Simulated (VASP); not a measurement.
# GaSb (F-43m) in VASP: a series of runs

Runs on GaSb. Level: PBE+D3(BJ). Tasks: single point.

Program: VASP 6.6.1. These are calculated values, not measurements. Logs are shortened: lines on timing, memory, paths and dates and some standing lists are left out, and cuts for length are marked.

**1. The cell of the first run**

The structure is cubic, space group F-43m (No. 216). Conventional cell: a = 6.120 Å, b = 6.120 Å, c = 6.120 Å, α = 90.00°, β = 90.00°, γ = 90.00°. Ga (site symmetry -43m) has 4 Sb at 2.65 Å within 3.5 Å. Within 3.5 Å of Sb (site symmetry -43m) lie 4 Ga at 2.65 Å.

**2. Single point, PBE+D3(BJ)**

The input, INCAR:

```
SYSTEM = GaSb
PREC = Accurate
ENCUT = 500
EDIFF = 1E-6
ISMEAR = 0
SIGMA = 0.1
LREAL = .False.
LASPH = .True.
NELM = 120
ALGO = Normal
ISIF = 2
LWAVE = .False.
LCHARG = .False.
GGA = PE
IVDW = 12
NBANDS = 16
GGA_COMPAT = .False.
```

The input, KPOINTS:

```
regular mesh
0
Gamma
  6 6 6
  0 0 0
```

The input, POSCAR:

```
GaSb
1.0
    0.0000000000      3.0600000000      3.0600000000
    3.0600000000      0.0000000000      3.0600000000
    3.0600000000      3.0600000000      0.0000000000
Ga Sb
1 1
Direct
    0.0000000000      0.0000000000      0.0000000000
    0.2500000000      0.2500000000      0.2500000000
```

Potentials or basis: VASP PAW PBE potentials, release 64 (Ga_d, Sb).

The run is started by

```bash
> cat potpaw_PBE.64/Ga_d/POTCAR potpaw_PBE.64/Sb/POTCAR > POTCAR
> mpirun -np 1 vasp_std > vasp.out
```

OUTCAR:

```text
SYSTEM = GaSb
   PREC = Accurate
   ENCUT = 500
   EDIFF = 1E-6
   ISMEAR = 0
   LREAL = .False.
   LASPH = .True.
   NELM = 120
   ISIF = 2
   GGA = PE
   IVDW = 12
 IVDW          = 12

 ion  position               nearest neighbor table
   1  0.000  0.000  0.000-   2 2.65   2 2.65   2 2.65   2 2.65
   2  0.250  0.250  0.250-   1 2.65   1 2.65   1 2.65   1 2.65

  LATTYP: Found a face centered cubic cell.
 ALAT       =     6.1200000000

  Lattice vectors:

 A1 = (   0.0000000000,   3.0600000000,   3.0600000000)
 A2 = (   3.0600000000,   0.0000000000,   3.0600000000)
 A3 = (   3.0600000000,   3.0600000000,   0.0000000000)

Analysis of symmetry for initial positions (statically):
=====================================================================
 Subroutine PRICEL returns:
 Original cell was already a primitive cell.

 Routine SETGRP: Setting up the symmetry group for a
 face centered cubic supercell.

 Subroutine GETGRP returns: Found 24 space group operations
 (whereof 24 operations were pure point group operations)
 out of a pool of 48 trial point group operations.

The static configuration has the point symmetry T_d .

Analysis of symmetry for dynamics (positions and initial velocities):
=====================================================================
 Subroutine PRICEL returns:
 Original cell was already a primitive cell.

 Routine SETGRP: Setting up the symmetry group for a
 face centered cubic supercell.

 Subroutine GETGRP returns: Found 24 space group operations
 (whereof 24 operations were pure point group operations)
 out of a pool of 48 trial point group operations.

The dynamic configuration has the point symmetry T_d .

 Subroutine INISYM returns: Found 24 space group operations
 (whereof 24 operations are pure point group operations),
 and found     1 'primitive' translations

----------------------------------------------------------------------------------------

                                     Primitive cell

  volume of cell :      57.3052

  direct lattice vectors                    reciprocal lattice vectors
     0.000000000  3.060000000  3.060000000    -0.163398693  0.163398693  0.163398693
     3.060000000  0.000000000  3.060000000     0.163398693 -0.163398693  0.163398693
     3.060000000  3.060000000  0.000000000     0.163398693  0.163398693 -0.163398693

  length of vectors
     4.327493501  4.327493501  4.327493501     0.283014838  0.283014838  0.283014838

  position of ions in fractional coordinates (direct lattice)
     0.000000000  0.000000000  0.000000000
     0.250000000  0.250000000  0.250000000

  ion indices of the primitive-cell ions
   primitive index   ion index
                 1           1
                 2           2

----------------------------------------------------------------------------------------

 KPOINTS: regular mesh

Automatic generation of k-mesh.
 Grid dimensions read from file:
 generate k-points for:    6    6    6

 Generating k-lattice:

  Cartesian coordinates                     Fractional coordinates (reciprocal lattice)
    -0.027233115  0.027233115  0.027233115     0.166666667  0.000000000  0.000000000
     0.027233115 -0.027233115  0.027233115     0.000000000  0.166666667  0.000000000
     0.027233115  0.027233115 -0.027233115     0.000000000  0.000000000  0.166666667

  Length of vectors
     0.047169140  0.047169140  0.047169140

  Shift w.r.t. Gamma in fractional coordinates (k-lattice)
     0.000000000  0.000000000  0.000000000

 Subroutine IBZKPT returns following result:
 ===========================================

 Found     16 irreducible k-points:

 Following reciprocal coordinates:
            Coordinates               Weight
  0.000000  0.000000  0.000000      1.000000
  0.166667  0.000000  0.000000      8.000000
  0.333333  0.000000  0.000000      8.000000
  0.500000  0.000000  0.000000      4.000000
  0.166667  0.166667  0.000000      6.000000
  0.333333  0.166667  0.000000     24.000000
[... 8 lines left out ...]
 -0.333333  0.333333  0.166667     24.000000
 -0.333333  0.500000  0.166667     12.000000
   k-points           NKPTS =     16   k-points in BZ     NKDIM =     16   number of bands    NBANDS=     16
   number of dos      NEDOS =    301   number of ions     NIONS =      2
   total plane-waves  NPLWV =  32768
   dimension x,y,z NGX =    32 NGY =   32 NGZ =   32
   dimension x,y,z NGXF=    64 NGYF=   64 NGZF=   64
   ions per type =               1   1
   NGX,Y,Z   is equivalent  to a cutoff of  12.29, 12.29, 12.29 a.u.
   NGXF,Y,Z  is equivalent  to a cutoff of  24.59, 24.59, 24.59 a.u.
 SYSTEM =  GaSb
   PREC   = accura    normal or accurate (medium, high low for compatibility)
   ISTART =      0    job   : 0-new  1-cont  2-samecut
   ICHARG =      2    charge: 1-file 2-atom 10-const
   ISPIN  =      1    spin polarized calculation?
   LNONCOLLINEAR =      F non collinear calculations
   LSORBIT =      F    spin-orbit coupling
   LASPH  =      T    aspherical Exc in radial PAW
   ENCUT  =  500.0 eV  36.75 Ry    6.06 a.u.   7.89  7.89  7.89*2*pi/ulx,y,z
   NELM   =    120;   NELMIN=  2; NELMDL= -5     # of ELM steps
   EDIFF  = 0.1E-05   stopping-criterion for ELM
   LREAL  =      F    real-space projection
   EDIFFG = 0.1E-04   stopping-criterion for IOM
   NSW    =      0    number of steps for IOM
   IBRION =     -1    ionic relax: 0-MD 1-quasi-New 2-CG
   NFREE  =      0    steps in history (QN), initial steepest desc. (CG)
   ISIF   =      2    stress and relaxation
   ISYM   =      2    0-nonsym 1-usesym 2-fastsym
   POTIM  = 0.5000    time-step for ionic-motion
   TEBEG  =    0.0;   TEEND  =   0.0 temperature during run
   PSTRESS=    0.0 pullay stress
   NELECT =      18.0000    total number of electrons
   NUPDOWN=      -1.0000    fix difference up-down
   EMIN   =  10.00;   EMAX   =-10.00  energy-range for DOS
   EFERMI =   0.00;   METHOD = LEGACY
   ISMEAR =     0;   SIGMA  =   0.10  broadening in eV -4-tet -1-fermi 0-gaus
   EFERMI_NEDOS =   21; number of points for ismear=-14 and -15
   IALGO  =     38    algorithm
   IMIX   =      4    mixing-type and parameters
     AMIX     =   0.40;   BMIX     =  1.00
     AMIX_MAG =   1.60;   BMIX_MAG =  1.00
  volume/ion in A,a.u.               =      28.65       193.36
  Fermi-wavevector in a.u.,A,eV,Ry     =   1.112844  2.102970 16.849747  1.238421
  Thomas-Fermi vector in A             =   2.249422
   LORBIT       =      0    0 simple, 1 ext, 2 COOP (PROOUT), +10 PAW based schemes
   GGA     = PE    functional components
   LHFCALC =     F    Hartree Fock is set to
   AEXX    =    0.0000 exact exchange contribution
   IVDW    =    12    specifies the selected vdW correction
   LEPSILON=     F    determine dielectric tensor
   LRPA    =     F    only Hartree local field effects (RPA)
 non-spin polarized calculation
 Gauss-broadening in eV      SIGMA  =   0.10
  energy-cutoff  :      500.00
  volume of cell :       57.31
 maximum number of plane-waves:      1464
   NGX = 15   NGY = 15   NGZ = 15

 number of electron      17.9999986 magnetization

 Free energy of the ion-electron system (eV)
  ---------------------------------------------------
  ext. energy  EPLUGINS =         0.00000000
  ---------------------------------------------------
  free energy    TOTEN  =        -7.32241374 eV

  energy without entropy =       -7.32159472  energy(sigma->0) =       -7.32200423

 E-fermi :   4.9232     XC(G=0):  -9.0794

 val. band max:        4.8959663103   @ k =   0.0000   0.0000   0.0000
 cond. band min:       5.2670711566   @ k =   0.5000   0.0000   0.0000
 fundamental gap:      0.3711048463
 Fermi energy:         4.9232187274

 k-point     1 :       0.0000    0.0000    0.0000
  band No.  band energies     occupation
      1     -10.1713      2.00000
      2     -10.1713      2.00000
      3     -10.1713      2.00000
      4     -10.1219      2.00000
      5     -10.1219      2.00000
      6      -6.6019      2.00000
[... 8 lines left out ...]
     15      13.4542      0.00000
     16      13.4542      0.00000

 k-point     2 :       0.1667    0.0000    0.0000
  band No.  band energies     occupation
      1     -10.1783      2.00000
      2     -10.1683      2.00000
      3     -10.1683      2.00000
      4     -10.1222      2.00000
      5     -10.1222      2.00000
      6      -6.3204      2.00000
[... 8 lines left out ...]
     15      12.4684      0.00000
     16      12.4684      0.00000

 k-point     3 :       0.3333    0.0000    0.0000
  band No.  band energies     occupation
      1     -10.1920      2.00000
      2     -10.1629      2.00000
      3     -10.1629      2.00000
      4     -10.1221      2.00000
      5     -10.1221      2.00000
      6      -5.5698      2.00000
[... 8 lines left out ...]
     15      12.9691      0.00000
     16      12.9691      0.00000

 k-point     4 :       0.5000    0.0000    0.0000
  band No.  band energies     occupation
      1     -10.1987      2.00000
      2     -10.1606      2.00000
      3     -10.1606      2.00000
      4     -10.1216      2.00000
      5     -10.1216      2.00000
      6      -4.9791      2.00000
[... 8 lines left out ...]
     15      14.7553      0.00000
     16      14.7553      0.00000
[... 172 lines left out ...]
 k-point    14 :       0.5000    0.3333    0.1667
  band No.  band energies     occupation
      1     -10.2034      2.00000
      2     -10.1568      2.00000
      3     -10.1540      2.00000
      4     -10.1273      2.00000
      5     -10.1205      2.00000
      6      -4.9267      2.00000
[... 8 lines left out ...]
     15      13.8990      0.00000
     16      15.8554      0.00000

 k-point    15 :      -0.3333    0.3333    0.1667
  band No.  band energies     occupation
      1     -10.2065      2.00000
      2     -10.1562      2.00000
      3     -10.1515      2.00000
      4     -10.1265      2.00000
      5     -10.1217      2.00000
      6      -4.3980      2.00000
[... 8 lines left out ...]
     15      15.2983      0.00000
     16      15.5295      0.00000

 k-point    16 :      -0.3333    0.5000    0.1667
  band No.  band energies     occupation
      1     -10.2111      2.00000
      2     -10.1526      2.00000
      3     -10.1481      2.00000
      4     -10.1297      2.00000
      5     -10.1202      2.00000
      6      -4.1161      2.00000
[... 8 lines left out ...]
     15      14.8910      0.00000
     16      16.2222      0.00000

------------------------ aborting loop because EDIFF is reached ----------------------------------------

 Edisp (eV)   -0.66427

 E8    (eV) :    -0.3116

  FORCE on cell =-STRESS in cart. coord.  units (eV):
  Direction    XX          YY          ZZ          XY          YZ          ZX
  --------------------------------------------------------------------------------------
  -------------------------------------------------------------------------------------
  Total       0.12712     0.12712     0.12712    -0.00000    -0.00000     0.00000
  in kB       3.55421     3.55421     3.55421    -0.00000    -0.00000     0.00000
  external pressure =        3.55 kB  Pullay stress =        0.00 kB

 VOLUME and BASIS-vectors are now :
 -----------------------------------------------------------------------------
  energy-cutoff  :      500.00
  volume of cell :       57.31
      direct lattice vectors                 reciprocal lattice vectors
     0.000000000  3.060000000  3.060000000    -0.163398693  0.163398693  0.163398693
     3.060000000  0.000000000  3.060000000     0.163398693 -0.163398693  0.163398693
     3.060000000  3.060000000  0.000000000     0.163398693  0.163398693 -0.163398693

 POSITION                                       TOTAL-FORCE (eV/Angst)
 -----------------------------------------------------------------------------------
      0.00000      0.00000      0.00000         0.000000      0.000000      0.000000
      1.53000      1.53000      1.53000        -0.000000     -0.000000     -0.000000
 -----------------------------------------------------------------------------------
    total drift:                                0.000000      0.000000      0.000000

  FREE ENERGIE OF THE ION-ELECTRON SYSTEM (eV)
  ---------------------------------------------------
  free  energy   TOTEN  =        -7.9866807837 eV

  energy  without entropy=       -7.9858617657  energy(sigma->0) =       -7.98627127
```

It took 12 s on 1 thread of Intel Xeon (Emerald Rapids), shared host; peak memory 0.18 GiB.

What came out:

```yaml
Free_energy: -7.9867 eV
Pressure: 0.4 GPa
Band_gap_on_the_k_mesh: 0.03 eV
Dispersion_energy_per_atom: -0.332 eV
```

Levels at points of the mesh, in eV from the valence-band top:
| k point | band 6 | band 7 | band 8 | band 9 | band 10 | band 11 | band 12 | band 13 |
| --- | --- | --- | --- | --- | --- | --- | --- | --- |
| (0.00, 0.00, 0.00) | -11.47 | 0.00 | 0.00 | 0.00 | 0.03 | 2.77 | 2.77 | 2.77 |
| (0.50, 0.00, 0.00) | -9.85 | -6.36 | -1.15 | -1.15 | 0.40 | 3.74 | 3.74 | 6.47 |
| (0.50, 0.50, 0.00) | -9.02 | -6.81 | -2.57 | -2.57 | 0.90 | 1.25 | 8.67 | 8.67 |

Caveat: the smearing spreads over this small gap; semilocal functionals underestimate gaps, and a narrow one can read as zero; spin-orbit coupling is left out, which moves the levels of the heavy elements. A k mesh can miss the band edges.

**3. Single point, PBE+D3(BJ)**

This run uses another cell than the first one, of 28.79 Å³/atom.

The input, INCAR:

```
  PREC = Accurate
  ENCUT = 500
  EDIFF = 1E-6
  ISMEAR = 0
  SIGMA = 0.1
  LREAL = False
  LASPH = True
  NELM = 120
  ALGO = Normal
  ISIF = 2
  LWAVE = False
  LCHARG = True
  GGA = PE
  IVDW = 12
  LELF = True
  LVHAR = True
  NBANDS = 16
  GGA_COMPAT = False
```

The input, KPOINTS:

```
Automatic mesh
0
Gamma
  12 12 12
```

The input, POSCAR:

```
GaSb
1.0
    0.0000000000      3.0648645837      3.0648645837
    3.0648645837      0.0000000000      3.0648645837
    3.0648645837      3.0648645837      0.0000000000
Ga Sb
1 1
Direct
    0.0000000000      0.0000000000      0.0000000000
    0.2500000000      0.2500000000      0.2500000000
```

Potentials or basis: VASP PAW PBE potentials, release 64 (Ga_d, Sb).

The run is started by

```bash
> cat potpaw_PBE.64/Ga_d/POTCAR potpaw_PBE.64/Sb/POTCAR > POTCAR
> mpirun -np 1 vasp_std > vasp.out
```

Wall time 27 s (1 thread of Intel Xeon 8481C, shared host); peak memory 0.23 GiB.

Results (log left out):

```
Free energy                : -8.0181 eV
Pressure                   : 0.1 GPa
Band gap on the k mesh     : zero (filled and empty bands touch)
Dispersion energy per atom : -0.330 eV
```

Levels at points of the mesh, in eV from the Fermi level:
| k point | band 7 | band 8 | band 9 | band 10 | band 11 | band 12 |
| --- | --- | --- | --- | --- | --- | --- |
| (0.00, 0.00, 0.00) | -0.06 | -0.06 | -0.06 | -0.06 | 2.72 | 2.72 |
| (0.50, 0.00, 0.00) | -6.39 | -1.20 | -1.20 | 0.34 | 3.69 | 3.69 |
| (0.50, 0.50, 0.00) | -6.84 | -2.61 | -2.61 | 0.86 | 1.21 | 8.59 |

Caveat: semilocal functionals underestimate gaps, and a narrow one can read as zero; spin-orbit coupling is left out, which moves the levels of the heavy elements.

The gap in the log of VASP goes by the Fermi energy; the results here count the filled bands.